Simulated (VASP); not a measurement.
# GaBiSe4 (Immm) in VASP: single point with PBE

Aim: the single point of GaBiSe4 with PBE.

Everything below comes from runs of VASP 6.6.1. Logs are shortened: lines on timing, memory, paths and dates and some standing lists are left out, and cuts for length are marked.

## 1. The cell of the first run

The structure is orthorhombic, space group Immm (No. 71). Conventional cell: a = 5.198 Å, b = 7.884 Å, c = 8.102 Å, α = 90.00°, β = 90.00°, γ = 90.00°. Ga (site symmetry mmm) has 8 Se at 3.11 Å and 2 Bi at 4.05 Å within 4.1 Å. Bi (site symmetry mmm) has 8 Se at 3.11 Å and 2 Ga at 4.05 Å within 4.1 Å. Se (site symmetry -1) has 2 Se at 2.60 Å and 2 Ga at 3.11 Å and 2 Bi at 3.11 Å within 3.4 Å.

The cell was generated, and may not be a known phase.

## 2. Single point, PBE

Contents of INCAR:

```
ALGO = Normal
EDIFF = 1E-6
ENCUT = 500
GGA = PE
GGA_COMPAT = F
ISIF = 2
ISMEAR = 0
LASPH = T
LCHARG = T
LELF = T
LREAL = F
LVHAR = T
LWAVE = F
NBANDS = 35
NELM = 120
PREC = Accurate
SIGMA = 0.15
```

Contents of KPOINTS:

```
k-points
0
Gamma
  3 3 3
```

Contents of POSCAR:

```
GaBiSe4
1.0
   -2.5991543371      3.9420531606      4.0508009950
    2.5991543371     -3.9420531606      4.0508009950
    2.5991543371      3.9420531606     -4.0508009950
Ga Bi Se
1 1 4
Direct
    0.5000000000      0.0000000000      0.5000000000
    0.0000000000      0.5000000000      0.5000000000
    0.0000000000      0.0000000000      0.5000000000
    0.5000000000      0.5000000000      0.5000000000
    0.0000000000      0.5000000000      0.0000000000
    0.5000000000      0.0000000000      0.0000000000
```

Potentials or basis: VASP PAW PBE potentials, release 64 (Ga_d, Bi_d, Se).

Command:

```sh
cat potpaw_PBE.64/Ga_d/POTCAR potpaw_PBE.64/Bi_d/POTCAR potpaw_PBE.64/Se/POTCAR > POTCAR
mpirun -np 1 vasp_std > vasp.out
```

OUTCAR:

```text
EDIFF = 1E-6
   ENCUT = 500
   GGA = PE
   ISIF = 2
   ISMEAR = 0
   LASPH = T
   LREAL = F
   NELM = 120
   PREC = Accurate

 ion  position               nearest neighbor table
   1  0.500  0.000  0.500-
   2  0.000  0.500  0.500-   3 3.11   4 3.11   5 3.11   6 3.11   5 3.11   3 3.11   4 3.11   6 3.11

   3  0.000  0.000  0.500-   5 2.60   5 2.60   2 3.11   2 3.11
   4  0.500  0.500  0.500-   6 2.60   6 2.60   2 3.11   2 3.11
   5  0.000  0.500  0.000-   3 2.60   3 2.60   2 3.11   2 3.11
   6  0.500  0.000  0.000-   4 2.60   4 2.60   2 3.11   2 3.11

  LATTYP: Found a body centered orthorhombic cell.
 ALAT       =     5.1983086742
 B/A-ratio  =     1.5166675962
 C/A-ratio  =     1.5585072949

  Lattice vectors:

 A1 = (  -2.5991543371,   3.9420531606,   4.0508009950)
 A2 = (   2.5991543371,  -3.9420531606,   4.0508009950)
 A3 = (   2.5991543371,   3.9420531606,  -4.0508009950)

Analysis of symmetry for initial positions (statically):
=====================================================================
 Subroutine PRICEL returns:
 Original cell was already a primitive cell.

 Routine SETGRP: Setting up the symmetry group for a
 body centered orthorhombic supercell.

 Subroutine GETGRP returns: Found  8 space group operations
 (whereof  8 operations were pure point group operations)
 out of a pool of  8 trial point group operations.

The static configuration has the point symmetry D_2h.

Analysis of symmetry for dynamics (positions and initial velocities):
=====================================================================
 Subroutine PRICEL returns:
 Original cell was already a primitive cell.

 Routine SETGRP: Setting up the symmetry group for a
 body centered orthorhombic supercell.

 Subroutine GETGRP returns: Found  8 space group operations
 (whereof  8 operations were pure point group operations)
 out of a pool of  8 trial point group operations.

The dynamic configuration has the point symmetry D_2h.

 Subroutine INISYM returns: Found  8 space group operations
 (whereof  8 operations are pure point group operations),
 and found     1 'primitive' translations

----------------------------------------------------------------------------------------

                                     Primitive cell

  volume of cell :     166.0181

  direct lattice vectors                    reciprocal lattice vectors
    -2.599154337  3.942053161  4.050800995     0.000000000  0.126837457  0.123432378
     2.599154337 -3.942053161  4.050800995     0.192370262  0.000000000  0.123432378
     2.599154337  3.942053161 -4.050800995     0.192370262  0.126837457  0.000000000

  length of vectors
     6.221284039  6.221284039  6.221284039     0.176983877  0.228564804  0.230421479

  position of ions in fractional coordinates (direct lattice)
     0.500000000  0.000000000  0.500000000
     0.000000000  0.500000000  0.500000000
     0.000000000  0.000000000  0.500000000
     0.500000000  0.500000000  0.500000000
     1.000000000  0.500000000  1.000000000
     0.500000000  0.000000000  0.000000000

  ion indices of the primitive-cell ions
   primitive index   ion index
                 1           1
                 2           2
                 3           3
                 4           4
                 5           5
                 6           6

----------------------------------------------------------------------------------------

 KPOINTS: k-points

Automatic generation of k-mesh.
 Grid dimensions read from file:
 generate k-points for:    3    3    3

 Generating k-lattice:

  Cartesian coordinates                     Fractional coordinates (reciprocal lattice)
     0.000000000  0.042279152  0.041144126     0.333333333  0.000000000  0.000000000
     0.064123421  0.000000000  0.041144126     0.000000000  0.333333333 -0.000000000
     0.064123421  0.042279152  0.000000000     0.000000000 -0.000000000  0.333333333

  Length of vectors
     0.058994626  0.076188268  0.076807160

  Shift w.r.t. Gamma in fractional coordinates (k-lattice)
     0.000000000  0.000000000  0.000000000

 Subroutine IBZKPT returns following result:
 ===========================================

 Found      8 irreducible k-points:

 Following reciprocal coordinates:
            Coordinates               Weight
  0.000000  0.000000  0.000000      1.000000
  0.333333  0.000000  0.000000      4.000000
  0.000000  0.333333 -0.000000      4.000000
  0.333333  0.333333 -0.000000      8.000000
 -0.333333  0.333333 -0.000000      4.000000
 -0.333333  0.333333  0.333333      2.000000
  0.333333 -0.333333  0.333333      2.000000
 -0.333333 -0.333333  0.333333      2.000000
   k-points           NKPTS =      8   k-points in BZ     NKDIM =      8   number of bands    NBANDS=     35
   number of dos      NEDOS =    301   number of ions     NIONS =      6
   total plane-waves  NPLWV = 110592
   dimension x,y,z NGX =    48 NGY =   48 NGZ =   48
   dimension x,y,z NGXF=    96 NGYF=   96 NGZF=   96
   ions per type =               1   1   4
   NGX,Y,Z   is equivalent  to a cutoff of  12.83, 12.83, 12.83 a.u.
   NGXF,Y,Z  is equivalent  to a cutoff of  25.65, 25.65, 25.65 a.u.
 SYSTEM =  unknown system
   PREC   = accura    normal or accurate (medium, high low for compatibility)
   ISTART =      0    job   : 0-new  1-cont  2-samecut
   ICHARG =      2    charge: 1-file 2-atom 10-const
   ISPIN  =      1    spin polarized calculation?
   LNONCOLLINEAR =      F non collinear calculations
   LSORBIT =      F    spin-orbit coupling
   LASPH  =      T    aspherical Exc in radial PAW
   ENCUT  =  500.0 eV  36.75 Ry    6.06 a.u.  11.34 11.34 11.34*2*pi/ulx,y,z
   NELM   =    120;   NELMIN=  2; NELMDL= -5     # of ELM steps
   EDIFF  = 0.1E-05   stopping-criterion for ELM
   LREAL  =      F    real-space projection
[... 7 lines left out ...]
   TEBEG  =    0.0;   TEEND  =   0.0 temperature during run
   PSTRESS=    0.0 pullay stress
   NELECT =      52.0000    total number of electrons
   NUPDOWN=      -1.0000    fix difference up-down
   EMIN   =  10.00;   EMAX   =-10.00  energy-range for DOS
   EFERMI =   0.00;   METHOD = LEGACY
   ISMEAR =     0;   SIGMA  =   0.15  broadening in eV -4-tet -1-fermi 0-gaus
   EFERMI_NEDOS =   21; number of points for ismear=-14 and -15
   IALGO  =     38    algorithm
   IMIX   =      4    mixing-type and parameters
     AMIX     =   0.40;   BMIX     =  1.00
     AMIX_MAG =   1.60;   BMIX_MAG =  1.00
  volume/ion in A,a.u.               =      27.67       186.72
  Fermi-wavevector in a.u.,A,eV,Ry     =   1.111793  2.100985 16.817955  1.236085
  Thomas-Fermi vector in A             =   2.248361
   LORBIT       =      0    0 simple, 1 ext, 2 COOP (PROOUT), +10 PAW based schemes
   GGA     = PE    functional components
   LHFCALC =     F    Hartree Fock is set to
   AEXX    =    0.0000 exact exchange contribution
   IVDW    =     0    specifies the selected vdW correction
   LEPSILON=     F    determine dielectric tensor
   LRPA    =     F    only Hartree local field effects (RPA)
 non-spin polarized calculation
 Gauss-broadening in eV      SIGMA  =   0.15
  energy-cutoff  :      500.00
  volume of cell :      166.02
 maximum number of plane-waves:      4233
 NGX is ok and might be reduce to    48

 number of electron      51.9999995 magnetization

 Free energy of the ion-electron system (eV)
  ---------------------------------------------------
  ext. energy  EPLUGINS =         0.00000000
  ---------------------------------------------------
  free energy    TOTEN  =       -20.78729262 eV

  energy without entropy =      -20.76639538  energy(sigma->0) =      -20.77684400

 E-fermi :   4.1396     XC(G=0):  -9.1498

 val. band max:        4.0146786696   @ k =  -0.3333  -0.3333   0.3333
 cond. band min:       4.2296282433   @ k =  -0.3333  -0.3333   0.3333
 fundamental gap:      0.2149495736
 Fermi energy:         4.1396038315

 k-point     1 :       0.0000    0.0000    0.0000
  band No.  band energies     occupation
      1     -20.1232      2.00000
      2     -20.1071      2.00000
      3     -20.0870      2.00000
      4     -20.0833      2.00000
      5     -20.0732      2.00000
      6     -11.2827      2.00000
[... 27 lines left out ...]
     34       8.8974      0.00000
     35       9.8717      0.00000

 k-point     2 :       0.3333    0.0000    0.0000
  band No.  band energies     occupation
      1     -20.1221      2.00000
      2     -20.1072      2.00000
      3     -20.0867      2.00000
      4     -20.0832      2.00000
      5     -20.0729      2.00000
      6     -11.0593      2.00000
[... 27 lines left out ...]
     34       8.8251      0.00000
     35       8.9536      0.00000

 k-point     3 :       0.0000    0.3333   -0.0000
  band No.  band energies     occupation
      1     -20.1220      2.00000
      2     -20.1071      2.00000
      3     -20.0870      2.00000
      4     -20.0825      2.00000
      5     -20.0732      2.00000
      6     -10.6427      2.00000
[... 27 lines left out ...]
     34       8.9568      0.00000
     35       9.3184      0.00000

 k-point     4 :       0.3333    0.3333   -0.0000
  band No.  band energies     occupation
      1     -20.1214      2.00000
      2     -20.1071      2.00000
      3     -20.0869      2.00000
      4     -20.0825      2.00000
      5     -20.0731      2.00000
      6     -10.3517      2.00000
[... 27 lines left out ...]
     34       9.0617      0.00000
     35      10.3761      0.00000

 k-point     5 :      -0.3333    0.3333   -0.0000
  band No.  band energies     occupation
      1     -20.1220      2.00000
      2     -20.1071      2.00000
      3     -20.0870      2.00000
      4     -20.0825      2.00000
      5     -20.0732      2.00000
      6     -10.6400      2.00000
[... 27 lines left out ...]
     34       8.8511      0.00000
     35       9.3348      0.00000

 k-point     6 :      -0.3333    0.3333    0.3333
  band No.  band energies     occupation
      1     -20.1208      2.00000
      2     -20.1072      2.00000
      3     -20.0868      2.00000
      4     -20.0825      2.00000
      5     -20.0729      2.00000
      6     -10.2217      2.00000
[... 27 lines left out ...]
     34       7.2154      0.00000
     35      10.1774      0.00000

 k-point     7 :       0.3333   -0.3333    0.3333
  band No.  band energies     occupation
      1     -20.1209      2.00000
      2     -20.1073      2.00000
      3     -20.0864      2.00000
      4     -20.0832      2.00000
      5     -20.0726      2.00000
      6     -10.8672      2.00000
[... 27 lines left out ...]
     34       8.7893      0.00000
     35       9.0880      0.00000

 k-point     8 :      -0.3333   -0.3333    0.3333
  band No.  band energies     occupation
      1     -20.1210      2.00000
      2     -20.1073      2.00000
      3     -20.0864      2.00000
      4     -20.0832      2.00000
      5     -20.0726      2.00000
      6     -10.8980      2.00000
[... 27 lines left out ...]
     34       8.7637      0.00000
     35       8.8330      0.00000

------------------------ aborting loop because EDIFF is reached ----------------------------------------

  FORCE on cell =-STRESS in cart. coord.  units (eV):
  Direction    XX          YY          ZZ          XY          YZ          ZX
  --------------------------------------------------------------------------------------
  -------------------------------------------------------------------------------------
  Total        0.1262874     -0.0097669     -0.4125698      0.0000000      0.0000000      0.0000000
  in kB        1.2187513     -0.0942570     -3.9815537      0.0000000      0.0000000      0.0000000
  external PRESSURE =      -0.9523531 kB  Pullay stress =       0.0000000 kB

 VOLUME and BASIS-vectors are now :
 -----------------------------------------------------------------------------
  energy-cutoff  :      500.00
  volume of cell :      166.02
      direct lattice vectors                 reciprocal lattice vectors
    -2.599154337  3.942053161  4.050800995     0.000000000  0.126837457  0.123432378
     2.599154337 -3.942053161  4.050800995     0.192370262  0.000000000  0.123432378
     2.599154337  3.942053161 -4.050800995     0.192370262  0.126837457  0.000000000

 POSITION                                       TOTAL-FORCE (eV/Angst)
 -----------------------------------------------------------------------------------
      0.00000      3.94205      0.00000        -0.000000      0.000000      0.000000
      2.59915      0.00000      0.00000         0.000000     -0.000000     -0.000000
      1.29958      1.97103     -2.02540         0.000000     -0.000000     -0.000000
      1.29958      1.97103      2.02540         0.000000     -0.000000     -0.000000
      1.29958     -1.97103      2.02540         0.000000     -0.000000     -0.000000
     -1.29958      1.97103      2.02540         0.000000     -0.000000     -0.000000
 -----------------------------------------------------------------------------------
    total drift:                               -0.000000     -0.000000      0.000000

  FREE ENERGIE OF THE ION-ELECTRON SYSTEM (eV)
  ---------------------------------------------------
  free  energy   TOTEN  =       -20.7872926184 eV

  energy  without entropy=      -20.7663953842  energy(sigma->0) =      -20.77684400
```

It took 60 s on 1 thread of Intel Xeon 8481C, shared host; peak memory 0.34 GiB.

Results:

* Free energy: -20.7873 eV
* Pressure: -0.1 GPa
* Band gap on the k mesh: zero (bands 26 and 27 overlap by 0.06 eV)

Stress tensor (GPa, compression positive):
```
 0.12  0.00  0.00
 0.00 -0.01  0.00
 0.00  0.00 -0.40
```

Caveat: the k points lie up to 0.48 Å⁻¹ apart; spin-orbit coupling is left out, which moves the levels of the heavy elements.

The gap in the log of VASP goes by the Fermi energy; the results here count the filled bands.